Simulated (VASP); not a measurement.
# Te2Mo in VASP: single point with LDA

Aim: the single point of Te2Mo with LDA.

Program: VASP 6.6.1. These are calculated values, not measurements. Logs are shortened: lines on timing, memory, paths and dates and some standing lists are left out, and cuts for length are marked.

## Step 1: The cell of the first run

The cell holds a sheet with vacuum, 3 atoms: a = 3.467 Å, b = 3.467 Å, c = 31.040 Å, α = 90.00°, β = 90.00°, γ = 120.00°.

## Step 2: Single point, LDA

INCAR

```
ALGO = Normal
DIPOL = 0.5 0.5 0.284
EDIFF = 1E-6
ENCUT = 400
GGA_COMPAT = False
IDIPOL = 3
ISIF = 2
ISMEAR = 0
LASPH = True
LCHARG = False
LDIPOL = True
LREAL = False
LWAVE = False
NBANDS = 20
NELM = 120
NELMDL = -8
PREC = Accurate
SIGMA = 0.03
```

KPOINTS

```
k-points
0
Gamma
  12 12 1
```

POSCAR

```
Te2Mo
1.0
    3.4669444666      0.0000000000      0.0000000000
   -1.7334722333      3.0024619816      0.0000000000
    0.0000000000      0.0000000000     31.0400000020
Te Mo
2 1
Direct
    0.6666666667      0.3333333333      0.2260079111
    0.6666666667      0.3333333333      0.3416467280
    0.3333333333      0.6666666667      0.2838273196
```

Potentials or basis: VASP PAW LDA potentials, release 64 (Te, Mo_sv).

Run with:

```bash
$ cat potpaw_LDA.64/Te/POTCAR potpaw_LDA.64/Mo_sv/POTCAR > POTCAR
$ mpirun -np 1 vasp_std > vasp.out
```

OUTCAR:

```text
EDIFF = 1E-6
   ENCUT = 400
   ISIF = 2
   ISMEAR = 0
   LASPH = True
   LREAL = False
   NELM = 120
   NELMDL = -8
   PREC = Accurate

 ion  position               nearest neighbor table
   1  0.667  0.333  0.226-   3 2.69   3 2.69   3 2.69   2 3.59
   2  0.667  0.333  0.342-   3 2.69   3 2.69   3 2.69   1 3.59
   3  0.333  0.667  0.284-   2 2.69   2 2.69   2 2.69   1 2.69   1 2.69   1 2.69

  LATTYP: Found a hexagonal cell.
 ALAT       =     3.4669444666
 C/A-ratio  =     8.9531286991

  Lattice vectors:

 A1 = (   3.4669444666,   0.0000000000,   0.0000000000)
 A2 = (  -1.7334722333,   3.0024619816,   0.0000000000)
 A3 = (   0.0000000000,   0.0000000000,  31.0400000020)

Analysis of symmetry for initial positions (statically):
=====================================================================
 Subroutine PRICEL returns:
 Original cell was already a primitive cell.

 Routine SETGRP: Setting up the symmetry group for a
 hexagonal supercell.

 Subroutine GETGRP returns: Found 12 space group operations
 (whereof  6 operations were pure point group operations)
 out of a pool of 24 trial point group operations.

The static configuration has the point symmetry C_3v.
 The point group associated with its full space group is D_3h.

Analysis of symmetry for dynamics (positions and initial velocities):
=====================================================================
 Subroutine PRICEL returns:
 Original cell was already a primitive cell.

 Routine SETGRP: Setting up the symmetry group for a
 hexagonal supercell.

 Subroutine GETGRP returns: Found 12 space group operations
 (whereof  6 operations were pure point group operations)
 out of a pool of 24 trial point group operations.

The dynamic configuration has the point symmetry C_3v.
 The point group associated with its full space group is D_3h.

 Subroutine INISYM returns: Found 12 space group operations
 (whereof  6 operations are pure point group operations),
 and found     1 'primitive' translations

----------------------------------------------------------------------------------------

                                     Primitive cell

  volume of cell :     323.1068

  direct lattice vectors                    reciprocal lattice vectors
     3.466944467  0.000000000  0.000000000     0.288438425  0.166530002  0.000000000
    -1.733472233  3.002461982  0.000000000     0.000000000  0.333060004  0.000000000
     0.000000000  0.000000000 31.040000002     0.000000000  0.000000000  0.032216495

  length of vectors
     3.466944467  3.466944467 31.040000002     0.333060004  0.333060004  0.032216495

  position of ions in fractional coordinates (direct lattice)
     0.666666667  0.333333333  0.226007911
     0.666666667  0.333333333  0.341646728
     0.333333333  0.666666667  0.283827320

  ion indices of the primitive-cell ions
   primitive index   ion index
                 1           1
                 2           2
                 3           3

----------------------------------------------------------------------------------------

 KPOINTS: k-points

Automatic generation of k-mesh.
 Grid dimensions read from file:
 generate k-points for:   12   12    1

 Generating k-lattice:

  Cartesian coordinates                     Fractional coordinates (reciprocal lattice)
     0.024036535  0.013877500  0.000000000     0.083333333 -0.000000000  0.000000000
     0.000000000  0.027755000  0.000000000     0.000000000  0.083333333  0.000000000
     0.000000000  0.000000000  0.032216495     0.000000000  0.000000000  1.000000000

  Length of vectors
     0.027755000  0.027755000  0.032216495

  Shift w.r.t. Gamma in fractional coordinates (k-lattice)
     0.000000000  0.000000000  0.000000000

 Subroutine IBZKPT returns following result:
 ===========================================

 Found     19 irreducible k-points:

 Following reciprocal coordinates:
            Coordinates               Weight
  0.000000  0.000000  0.000000      1.000000
  0.083333 -0.000000  0.000000      6.000000
  0.166667  0.000000  0.000000      6.000000
  0.250000 -0.000000  0.000000      6.000000
  0.333333 -0.000000  0.000000      6.000000
  0.416667  0.000000  0.000000      6.000000
[... 11 lines left out ...]
  0.333333  0.250000  0.000000     12.000000
  0.333333  0.333333  0.000000      2.000000
   k-points           NKPTS =     19   k-points in BZ     NKDIM =     19   number of bands    NBANDS=     20
   number of dos      NEDOS =    301   number of ions     NIONS =      3
   total plane-waves  NPLWV = 120960
   dimension x,y,z NGX =    24 NGY =   24 NGZ =  210
   dimension x,y,z NGXF=    48 NGYF=   48 NGZF=  420
   ions per type =               2   1
   NGX,Y,Z   is equivalent  to a cutoff of  11.51, 11.51, 11.25 a.u.
   NGXF,Y,Z  is equivalent  to a cutoff of  23.02, 23.02, 22.49 a.u.
 SYSTEM =  unknown system
   PREC   = accura    normal or accurate (medium, high low for compatibility)
   ISTART =      0    job   : 0-new  1-cont  2-samecut
   ICHARG =      2    charge: 1-file 2-atom 10-const
   ISPIN  =      1    spin polarized calculation?
   LNONCOLLINEAR =      F non collinear calculations
   LSORBIT =      F    spin-orbit coupling
   LASPH  =      T    aspherical Exc in radial PAW
   ENCUT  =  400.0 eV  29.40 Ry    5.42 a.u.   5.65  5.65 50.62*2*pi/ulx,y,z
   NELM   =    120;   NELMIN=  2; NELMDL= -8     # of ELM steps
   EDIFF  = 0.1E-05   stopping-criterion for ELM
   LREAL  =      F    real-space projection
   EDIFFG = 0.1E-04   stopping-criterion for IOM
   NSW    =      0    number of steps for IOM
   IBRION =     -1    ionic relax: 0-MD 1-quasi-New 2-CG
   NFREE  =      0    steps in history (QN), initial steepest desc. (CG)
   ISIF   =      2    stress and relaxation
   ISYM   =      2    0-nonsym 1-usesym 2-fastsym
   POTIM  = 0.5000    time-step for ionic-motion
   TEBEG  =    0.0;   TEEND  =   0.0 temperature during run
   PSTRESS=    0.0 pullay stress
   NELECT =      26.0000    total number of electrons
   NUPDOWN=      -1.0000    fix difference up-down
   EMIN   =  10.00;   EMAX   =-10.00  energy-range for DOS
   EFERMI =   0.00;   METHOD = LEGACY
   ISMEAR =     0;   SIGMA  =   0.03  broadening in eV -4-tet -1-fermi 0-gaus
   EFERMI_NEDOS =   21; number of points for ismear=-14 and -15
   IALGO  =     38    algorithm
   IMIX   =      4    mixing-type and parameters
     AMIX     =   0.40;   BMIX     =  1.00
     AMIX_MAG =   1.60;   BMIX_MAG =  1.00
  volume/ion in A,a.u.               =     107.70       726.81
  Fermi-wavevector in a.u.,A,eV,Ry     =   0.706779  1.335619  6.796616  0.499537
  Thomas-Fermi vector in A             =   1.792651
   LORBIT       =      0    0 simple, 1 ext, 2 COOP (PROOUT), +10 PAW based schemes
   GGA     = CA    functional components
   LHFCALC =     F    Hartree Fock is set to
   AEXX    =    0.0000 exact exchange contribution
   IVDW    =     0    specifies the selected vdW correction
   LEPSILON=     F    determine dielectric tensor
   LRPA    =     F    only Hartree local field effects (RPA)
 non-spin polarized calculation
 Gauss-broadening in eV      SIGMA  =   0.03
  energy-cutoff  :      400.00
  volume of cell :      323.11
 maximum number of plane-waves:      5921
 NGX is ok and might be reduce to    24

 dipolmoment           0.000000      0.000000     -0.000004 electrons x Angstroem

 number of electron      26.0000002 magnetization

 dipolmoment           0.000000      0.000000      0.000002 electrons x Angstroem

 Free energy of the ion-electron system (eV)
  ---------------------------------------------------
  ext. energy  EPLUGINS =         0.00000000
  ---------------------------------------------------
  free energy    TOTEN  =       -20.47006555 eV

  energy without entropy =      -20.47006555  energy(sigma->0) =      -20.47006555

 E-fermi :  -1.8096     XC(G=0):  -2.8168

 val. band max:       -2.1489910439   @ k =   0.3333   0.3333   0.0000
 cond. band min:      -0.9092145877   @ k =   0.3333   0.3333   0.0000
 fundamental gap:      1.2397764562
 Fermi energy:        -1.8095957894

 k-point     1 :       0.0000    0.0000    0.0000
  band No.  band energies     occupation
      1     -62.3690      2.00000
      2     -36.7685      2.00000
      3     -36.5886      2.00000
      4     -36.5886      2.00000
      5     -15.0190      2.00000
      6     -14.0211      2.00000
[... 12 lines left out ...]
     19       2.5418      0.00000
     20       3.0445      0.00000

 k-point     2 :       0.0833   -0.0000    0.0000
  band No.  band energies     occupation
      1     -62.3682      2.00000
      2     -36.7661      2.00000
      3     -36.5993      2.00000
      4     -36.5910      2.00000
      5     -14.9153      2.00000
      6     -13.9499      2.00000
[... 12 lines left out ...]
     19       2.6642      0.00000
     20       3.1636      0.00000

 k-point     3 :       0.1667    0.0000    0.0000
  band No.  band energies     occupation
      1     -62.3659      2.00000
      2     -36.7594      2.00000
      3     -36.6285      2.00000
      4     -36.5977      2.00000
      5     -14.6135      2.00000
      6     -13.7427      2.00000
[... 12 lines left out ...]
     19       3.0168      0.00000
     20       3.5086      0.00000

 k-point     4 :       0.2500   -0.0000    0.0000
  band No.  band energies     occupation
      1     -62.3627      2.00000
      2     -36.7503      2.00000
      3     -36.6680      2.00000
      4     -36.6069      2.00000
      5     -14.1447      2.00000
      6     -13.4229      2.00000
[... 12 lines left out ...]
     19       3.5597      0.00000
     20       4.0765      0.00000

 k-point     5 :       0.3333   -0.0000    0.0000
  band No.  band energies     occupation
      1     -62.3595      2.00000
      2     -36.7413      2.00000
      3     -36.7071      2.00000
      4     -36.6161      2.00000
      5     -13.5766      2.00000
      6     -13.0433      2.00000
[... 12 lines left out ...]
     19       3.8715      0.00000
     20       4.0016      0.00000

 k-point     6 :       0.4167    0.0000    0.0000
  band No.  band energies     occupation
      1     -62.3572      2.00000
      2     -36.7357      2.00000
      3     -36.7346      2.00000
      4     -36.6227      2.00000
      5     -13.0520      2.00000
      6     -12.7073      2.00000
[... 12 lines left out ...]
     19       3.8663      0.00000
     20       4.2715      0.00000

 k-point     7 :       0.5000   -0.0000    0.0000
  band No.  band energies     occupation
      1     -62.3564      2.00000
      2     -36.7461      2.00000
      3     -36.7321      2.00000
      4     -36.6252      2.00000
      5     -12.8209      2.00000
      6     -12.5663      2.00000
[... 12 lines left out ...]
     19       3.8776      0.00000
     20       4.5867      0.00000
[... 162 lines left out ...]
 k-point    15 :       0.3333    0.1667    0.0000
  band No.  band energies     occupation
      1     -62.3564      2.00000
      2     -36.7321      2.00000
      3     -36.7264      2.00000
      4     -36.6452      2.00000
      5     -12.8777      2.00000
      6     -12.5809      2.00000
[... 12 lines left out ...]
     19       4.7454      0.00000
     20       4.8450      0.00000

 k-point    16 :       0.4167    0.1667    0.0000
  band No.  band energies     occupation
      1     -62.3556      2.00000
      2     -36.7334      2.00000
      3     -36.7300      2.00000
      4     -36.6494      2.00000
      5     -12.6735      2.00000
      6     -12.4527      2.00000
[... 12 lines left out ...]
     19       4.7837      0.00000
     20       5.0368      0.00000

 k-point    17 :       0.2500    0.2500    0.0000
  band No.  band energies     occupation
      1     -62.3564      2.00000
      2     -36.7322      2.00000
      3     -36.7172      2.00000
      4     -36.6545      2.00000
      5     -12.8959      2.00000
      6     -12.5856      2.00000
[... 12 lines left out ...]
     19       4.3696      0.00000
     20       4.8615      0.00000

 k-point    18 :       0.3333    0.2500    0.0000
  band No.  band energies     occupation
      1     -62.3552      2.00000
      2     -36.7288      2.00000
      3     -36.7194      2.00000
      4     -36.6701      2.00000
      5     -12.5885      2.00000
      6     -12.3844      2.00000
[... 12 lines left out ...]
     19       3.9290      0.00000
     20       4.9997      0.00000

 k-point    19 :       0.3333    0.3333    0.0000
  band No.  band energies     occupation
      1     -62.3548      2.00000
      2     -36.7277      2.00000
      3     -36.7083      2.00000
      4     -36.6876      2.00000
      5     -12.4780      2.00000
      6     -12.3077      2.00000
[... 12 lines left out ...]
     19       3.1008      0.00000
     20       5.1851      0.00000

------------------------ aborting loop because EDIFF is reached ----------------------------------------

 vacuum level on the upper side and lower side of the slab       (xc-potential included)        -0.007        -0.007

  FORCE on cell =-STRESS in cart. coord.  units (eV):
  Direction    XX          YY          ZZ          XY          YZ          ZX
  --------------------------------------------------------------------------------------
  -------------------------------------------------------------------------------------
  Total        0.0341919      0.0341919      0.1241980      0.0000000     -0.0000000      0.0000000
  in kB        0.1695461      0.1695461      0.6158557      0.0000000     -0.0000000      0.0000000
  external PRESSURE =       0.3183160 kB  Pullay stress =       0.0000000 kB

 VOLUME and BASIS-vectors are now :
 -----------------------------------------------------------------------------
  energy-cutoff  :      400.00
  volume of cell :      323.11
      direct lattice vectors                 reciprocal lattice vectors
     3.466944467  0.000000000  0.000000000     0.288438425  0.166530002  0.000000000
    -1.733472233  3.002461982  0.000000000     0.000000000  0.333060004  0.000000000
     0.000000000  0.000000000 31.040000002     0.000000000  0.000000000  0.032216495

 POSITION                                       TOTAL-FORCE (eV/Angst)
 -----------------------------------------------------------------------------------
      1.73347      1.00082      7.01529        -0.000000     -0.000000     -0.059094
      1.73347      1.00082     10.60471        -0.000000     -0.000000      0.059094
     -0.00000      2.00164      8.81000         0.000000      0.000000     -0.000000
 -----------------------------------------------------------------------------------
    total drift:                                0.000000     -0.000000     -0.000047

  FREE ENERGIE OF THE ION-ELECTRON SYSTEM (eV)
  ---------------------------------------------------
  free  energy   TOTEN  =       -20.4700655549 eV

  energy  without entropy=      -20.4700655549  energy(sigma->0) =      -20.47006555

 vacuum level on the upper side and lower side of the slab         3.006         3.006
```

Run time: 2.4 min. Hardware: 1 thread of Intel Xeon 8481C, shared host; peak memory 0.3 GiB.

Results:

```
Free energy            : -20.4701 eV
Largest force          : 0.059 eV/Å
Band gap on the k mesh : 1.24 eV
```

Forces on the atoms (eV/Å):
```
Te   0.000  0.000 -0.059
Te   0.000  0.000  0.059
Mo   0.000  0.000  0.000
```

Caveat: spin-orbit coupling is left out, which moves the levels of the heavy elements.
